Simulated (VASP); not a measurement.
# Ca (Im-3m) in VASP: notebook

Runs on Ca. Level: PBE. Tasks: single point.

Program: VASP 6.6.1. These are calculated values, not measurements. Logs are shortened: lines on timing, memory, paths and dates and some standing lists are left out, and cuts for length are marked.

## 1. The cell of the first run

The structure is cubic, space group Im-3m (No. 229). Conventional cell: a = 4.292 Å, b = 4.292 Å, c = 4.292 Å, α = 90.00°, β = 90.00°, γ = 90.00°. Ca (site symmetry m-3m) has 14 Ca at 3.72 to 4.29 Å within 4.9 Å.

This isn't the form of Ca at room conditions, which is fcc.

## 2. Single point, PBE (39.54 Å³/atom)

Input file INCAR:

```
PREC     = Accurate       # precision mode
ENCUT    = 520            # plane-wave cutoff, eV
EDIFF    = 1E-6           # SCF threshold, eV
ISMEAR   = -1             # smearing method
SIGMA    = 0.08           # smearing width, eV
LREAL    = F              # projectors in reciprocal space
LASPH    = T              # aspherical terms in the spheres
NELM     = 80             # most SCF steps
ALGO     = Normal         # electronic algorithm
ISIF     = 2              # what is computed and relaxed
LWAVE    = F              # write WAVECAR
LCHARG   = T              # write CHGCAR
GGA      = PE             # functional
LELF     = T              # ELF
LVHAR    = T            
NBANDS   = 11             # bands
```

Input file KPOINTS:

```
Automatic mesh
0
Gamma
  13 13 13
```

Input file POSCAR:

```
Ca
1.0
   -2.1460735952      2.1460735952      2.1460735952
    2.1460735952     -2.1460735952      2.1460735952
    2.1460735952      2.1460735952     -2.1460735952
Ca
1
Direct
    0.0000000000      0.0000000000      0.0000000000
```

Potentials or basis: VASP PAW PBE potentials, release 64 (Ca_sv).

The run is started by

```sh
$ cat potpaw_PBE.64/Ca_sv/POTCAR > POTCAR
$ mpirun -np 1 vasp_std > vasp.out
```

OUTCAR:

```text
PREC = Accurate
   ENCUT = 520
   EDIFF = 1E-6
   ISMEAR = -1
   LREAL = F
   LASPH = T
   NELM = 80
   ISIF = 2
   GGA = PE

 ion  position               nearest neighbor table
   1  0.000  0.000  0.000-

  LATTYP: Found a body centered cubic cell.
 ALAT       =     4.2921471904

  Lattice vectors:

 A1 = (  -2.1460735952,   2.1460735952,   2.1460735952)
 A2 = (   2.1460735952,  -2.1460735952,   2.1460735952)
 A3 = (   2.1460735952,   2.1460735952,  -2.1460735952)

Analysis of symmetry for initial positions (statically):
=====================================================================
 Subroutine PRICEL returns:
 Original cell was already a primitive cell.

 Routine SETGRP: Setting up the symmetry group for a
 body centered cubic supercell.

 Subroutine GETGRP returns: Found 48 space group operations
 (whereof 48 operations were pure point group operations)
 out of a pool of 48 trial point group operations.

The static configuration has the point symmetry O_h .

Analysis of symmetry for dynamics (positions and initial velocities):
=====================================================================
 Subroutine PRICEL returns:
 Original cell was already a primitive cell.

 Routine SETGRP: Setting up the symmetry group for a
 body centered cubic supercell.

 Subroutine GETGRP returns: Found 48 space group operations
 (whereof 48 operations were pure point group operations)
 out of a pool of 48 trial point group operations.

The dynamic configuration has the point symmetry O_h .

 Subroutine INISYM returns: Found 48 space group operations
 (whereof 48 operations are pure point group operations),
 and found     1 'primitive' translations

----------------------------------------------------------------------------------------

                                     Primitive cell

  volume of cell :      39.5361

  direct lattice vectors                    reciprocal lattice vectors
    -2.146073595  2.146073595  2.146073595     0.000000000  0.232983622  0.232983622
     2.146073595 -2.146073595  2.146073595     0.232983622  0.000000000  0.232983622
     2.146073595  2.146073595 -2.146073595     0.232983622  0.232983622  0.000000000

  length of vectors
     3.717108504  3.717108504  3.717108504     0.329488599  0.329488599  0.329488599

  position of ions in fractional coordinates (direct lattice)
     0.000000000  0.000000000  0.000000000

  ion indices of the primitive-cell ions
   primitive index   ion index
                 1           1

----------------------------------------------------------------------------------------

 KPOINTS: Automatic mesh

Automatic generation of k-mesh.
 Grid dimensions read from file:
 generate k-points for:   13   13   13

 Generating k-lattice:

  Cartesian coordinates                     Fractional coordinates (reciprocal lattice)
     0.000000000  0.017921817  0.017921817     0.076923077  0.000000000  0.000000000
     0.017921817  0.000000000  0.017921817     0.000000000  0.076923077  0.000000000
     0.017921817  0.017921817  0.000000000     0.000000000  0.000000000  0.076923077

  Length of vectors
     0.025345277  0.025345277  0.025345277

  Shift w.r.t. Gamma in fractional coordinates (k-lattice)
     0.000000000  0.000000000  0.000000000

 Subroutine IBZKPT returns following result:
 ===========================================

 Found     84 irreducible k-points:

 Following reciprocal coordinates:
            Coordinates               Weight
  0.000000  0.000000  0.000000      1.000000
  0.076923  0.000000  0.000000     12.000000
  0.153846  0.000000  0.000000     12.000000
  0.230769  0.000000  0.000000     12.000000
  0.307692  0.000000  0.000000     12.000000
  0.384615  0.000000  0.000000     12.000000
[... 16 lines left out ...]
  0.153846  0.076923  0.076923     24.000000
  0.230769  0.076923  0.076923     24.000000
 [... further k-points ...]
   k-points           NKPTS =     84   k-points in BZ     NKDIM =     84   number of bands    NBANDS=     11
   number of dos      NEDOS =    301   number of ions     NIONS =      1
   total plane-waves  NPLWV =  21952
   dimension x,y,z NGX =    28 NGY =   28 NGZ =   28
   dimension x,y,z NGXF=    56 NGYF=   56 NGZF=   56
   ions per type =               1
   NGX,Y,Z   is equivalent  to a cutoff of  12.52, 12.52, 12.52 a.u.
   NGXF,Y,Z  is equivalent  to a cutoff of  25.05, 25.05, 25.05 a.u.
 SYSTEM =  unknown system
   PREC   = accura    normal or accurate (medium, high low for compatibility)
   ISTART =      0    job   : 0-new  1-cont  2-samecut
   ICHARG =      2    charge: 1-file 2-atom 10-const
   ISPIN  =      1    spin polarized calculation?
   LNONCOLLINEAR =      F non collinear calculations
   LSORBIT =      F    spin-orbit coupling
   LASPH  =      T    aspherical Exc in radial PAW
   ENCUT  =  520.0 eV  38.22 Ry    6.18 a.u.   6.91  6.91  6.91*2*pi/ulx,y,z
   NELM   =     80;   NELMIN=  2; NELMDL= -5     # of ELM steps
   EDIFF  = 0.1E-05   stopping-criterion for ELM
   LREAL  =      F    real-space projection
   EDIFFG = 0.1E-04   stopping-criterion for IOM
   NSW    =      0    number of steps for IOM
   IBRION =     -1    ionic relax: 0-MD 1-quasi-New 2-CG
   NFREE  =      0    steps in history (QN), initial steepest desc. (CG)
   ISIF   =      2    stress and relaxation
   ISYM   =      2    0-nonsym 1-usesym 2-fastsym
   POTIM  = 0.5000    time-step for ionic-motion
   TEBEG  =    0.0;   TEEND  =   0.0 temperature during run
   PSTRESS=    0.0 pullay stress
   NELECT =      10.0000    total number of electrons
   NUPDOWN=      -1.0000    fix difference up-down
   EMIN   =  10.00;   EMAX   =-10.00  energy-range for DOS
   EFERMI =   0.00;   METHOD = LEGACY
   ISMEAR =    -1;   SIGMA  =   0.08  broadening in eV -4-tet -1-fermi 0-gaus
   EFERMI_NEDOS =   21; number of points for ismear=-14 and -15
   IALGO  =     38    algorithm
   IMIX   =      4    mixing-type and parameters
     AMIX     =   0.40;   BMIX     =  1.00
     AMIX_MAG =   1.60;   BMIX_MAG =  1.00
  volume/ion in A,a.u.               =      39.54       266.80
  Fermi-wavevector in a.u.,A,eV,Ry     =   1.035325  1.956481 14.584068  1.071899
  Thomas-Fermi vector in A             =   2.169663
   LORBIT       =      0    0 simple, 1 ext, 2 COOP (PROOUT), +10 PAW based schemes
   GGA     = PE    functional components
   LHFCALC =     F    Hartree Fock is set to
   AEXX    =    0.0000 exact exchange contribution
   IVDW    =     0    specifies the selected vdW correction
   LEPSILON=     F    determine dielectric tensor
   LRPA    =     F    only Hartree local field effects (RPA)
 non-spin polarized calculation
  energy-cutoff  :      520.00
  volume of cell :       39.54
 maximum number of plane-waves:      1085
   NGX = 13   NGY = 13   NGZ = 13

 number of electron      10.0000000 magnetization

 number of electron       9.9999999 magnetization

 Free energy of the ion-electron system (eV)
  ---------------------------------------------------
  ext. energy  EPLUGINS =         0.00000000
  ---------------------------------------------------
  free energy    TOTEN  =        -1.92015027 eV

  energy without entropy =       -1.88945857  energy(sigma->0) =       -1.90480442

 E-fermi :   2.2727     XC(G=0):  -7.9375

 val. band max:        2.2670708759   @ k =  -0.4615  -0.4615   0.3077
 cond. band min:       2.2752703540   @ k =  -0.4615  -0.4615   0.1538
 fundamental gap:      0.0081994781
 Fermi energy:         2.2726686437

 k-point     1 :       0.0000    0.0000    0.0000
  band No.  band energies     occupation
      1     -39.6230      2.00000
      2     -20.5292      2.00000
      3     -20.5292      2.00000
      4     -20.5292      2.00000
      5      -1.9104      2.00000
      6       4.6688      0.00000
      7       4.6688      0.00000
      8       4.6688      0.00000
      9       5.7943      0.00000
     10       5.7943      0.00000
     11      12.8102      0.00000

 k-point     2 :       0.0769    0.0000    0.0000
  band No.  band energies     occupation
      1     -39.6218      2.00000
      2     -20.5396      2.00000
      3     -20.5326      2.00000
      4     -20.5292      2.00000
      5      -1.7971      2.00000
      6       4.5961      0.00000
      7       4.6242      0.00000
      8       4.7563      0.00000
      9       5.7069      0.00000
     10       5.7961      0.00000
     11      12.7155      0.00000

 k-point     3 :       0.1538    0.0000    0.0000
  band No.  band energies     occupation
      1     -39.6186      2.00000
      2     -20.5684      2.00000
      3     -20.5420      2.00000
      4     -20.5292      2.00000
      5      -1.4646      2.00000
      6       4.4057      0.00000
      7       4.4193      0.00000
      8       5.0129      0.00000
      9       5.5803      0.00000
     10       5.8090      0.00000
     11      12.1229      0.00000

 k-point     4 :       0.2308    0.0000    0.0000
  band No.  band energies     occupation
      1     -39.6141      2.00000
      2     -20.6085      2.00000
      3     -20.5552      2.00000
      4     -20.5292      2.00000
      5      -0.9359      2.00000
      6       4.0015      0.00000
      7       4.1606      0.00000
      8       5.4193      0.00000
      9       5.5828      0.00000
     10       5.8493      0.00000
     11      10.9328      0.00000
[... 239 lines left out ...]
 k-point    22 :       0.0769    0.0769    0.0769
  band No.  band energies     occupation
      1     -39.6168      2.00000
      2     -20.5886      2.00000
      3     -20.5367      2.00000
      4     -20.5367      2.00000
      5      -1.2486      2.00000
      6       4.2350      0.00000
      7       4.2350      0.00000
      8       5.2472      0.00000
      9       5.7126      0.00000
     10       5.7126      0.00000
     11      12.0482      0.00000

 k-point    23 :       0.1538    0.0769    0.0769
  band No.  band energies     occupation
      1     -39.6127      2.00000
      2     -20.6225      2.00000
      3     -20.5503      2.00000
      4     -20.5373      2.00000
      5      -0.7293      2.00000
      6       3.8681      0.00000
      7       3.9636      0.00000
      8       5.6581      0.00000
      9       5.6935      0.00000
     10       5.8394      0.00000
     11      10.9536      0.00000

 k-point    24 :       0.2308    0.0769    0.0769
  band No.  band energies     occupation
      1     -39.6084      2.00000
      2     -20.6552      2.00000
      3     -20.5679      2.00000
      4     -20.5380      2.00000
      5      -0.0557      2.00000
      6       3.4154      0.00000
      7       3.7291      0.00000
      8       5.7406      0.00000
      9       5.9490      0.00000
     10       6.1665      0.00000
     11       9.5817      0.00000

 [... further k-points ...]

------------------------ aborting loop because EDIFF is reached ----------------------------------------

  FORCE on cell =-STRESS in cart. coord.  units (eV):
  Direction    XX          YY          ZZ          XY          YZ          ZX
  --------------------------------------------------------------------------------------
  -------------------------------------------------------------------------------------
  Total        0.2966355      0.2966355      0.2966355     -0.0000000      0.0000000     -0.0000000
  in kB       12.0209786     12.0209786     12.0209786     -0.0000000      0.0000000     -0.0000000
  external PRESSURE =      12.0209786 kB  Pullay stress =       0.0000000 kB

 VOLUME and BASIS-vectors are now :
 -----------------------------------------------------------------------------
  energy-cutoff  :      520.00
  volume of cell :       39.54
      direct lattice vectors                 reciprocal lattice vectors
    -2.146073595  2.146073595  2.146073595     0.000000000  0.232983622  0.232983622
     2.146073595 -2.146073595  2.146073595     0.232983622  0.000000000  0.232983622
     2.146073595  2.146073595 -2.146073595     0.232983622  0.232983622  0.000000000

 POSITION                                       TOTAL-FORCE (eV/Angst)
 -----------------------------------------------------------------------------------
      0.00000      0.00000      0.00000         0.000000      0.000000     -0.000000
 -----------------------------------------------------------------------------------
    total drift:                                0.000000     -0.000000     -0.000000

  FREE ENERGIE OF THE ION-ELECTRON SYSTEM (eV)
  ---------------------------------------------------
  free  energy   TOTEN  =        -1.9201502683 eV

  energy  without entropy=       -1.8894585728  energy(sigma->0) =       -1.90480442
```

It took 22 s on 1 thread of Intel Xeon 8259CL, shared host; peak memory 0.18 GiB.

Results:

* Free energy: -1.9202 eV
* Pressure: 1.2 GPa
* Band gap on the k mesh: zero (bands 5 and 6 overlap by 0.22 eV)

Levels at points of the mesh, in eV from the Fermi level:
```csv
k point,band 3,band 4,band 5,band 6,band 7,band 8
"(0.00, 0.00, 0.00)",-22.80,-22.80,-4.18,2.40,2.40,2.40
```

## 3. Single point, PBE (40.78 Å³/atom)

This run uses another cell than the first one, of 40.78 Å³/atom.

Input file INCAR:

```
SYSTEM = Ca
PREC     = Accurate       ! precision mode
ENCUT    = 520            ! plane-wave cutoff, eV
EDIFF    = 1E-6           ! SCF threshold, eV
ISMEAR   = -1             ! smearing method
SIGMA    = 0.08           ! smearing width, eV
LREAL    = .False.        ! projectors in reciprocal space
LASPH    = .True.         ! aspherical terms in the spheres
NELM     = 80             ! most SCF steps
ALGO     = Normal         ! electronic algorithm
ISIF     = 2              ! what is computed and relaxed
LWAVE    = .False.        ! write WAVECAR
LCHARG   = .False.        ! write CHGCAR
GGA      = PE             ! functional
NBANDS   = 11             ! bands
```

Input file KPOINTS:

```
Automatic mesh
0
Gamma
  13 13 13
  0 0 0
```

Input file POSCAR:

```
Ca
1.0
   -2.1682811249      2.1682811249      2.1682811249
    2.1682811249     -2.1682811249      2.1682811249
    2.1682811249      2.1682811249     -2.1682811249
Ca
1
Direct
    0.0000000000      0.0000000000      0.0000000000
```

Potentials or basis: VASP PAW PBE potentials, release 64 (Ca_sv).

The run is started by

```sh
$ cat potpaw_PBE.64/Ca_sv/POTCAR > POTCAR
$ mpirun -np 1 vasp_std > vasp.out
```

It took 21 s on 1 thread of Intel Xeon 8259CL, shared host; peak memory 0.18 GiB.

The run converged. Its results:

* Free energy: -1.9273 eV
* Pressure: 0.6 GPa
* Band gap on the k mesh: zero (bands 5 and 6 overlap by 0.22 eV)

Levels at points of the mesh, in eV from the Fermi level:
| k point | band 1 | band 2 | band 3 | band 4 | band 5 | band 6 | band 7 | band 8 | band 9 | band 10 |
| --- | --- | --- | --- | --- | --- | --- | --- | --- | --- | --- |
| (0.00, 0.00, 0.00) | -41.97 | -22.88 | -22.88 | -22.88 | -4.13 | 2.35 | 2.35 | 2.35 | 3.44 | 3.44 |

(Continued in part 2 of 2.)
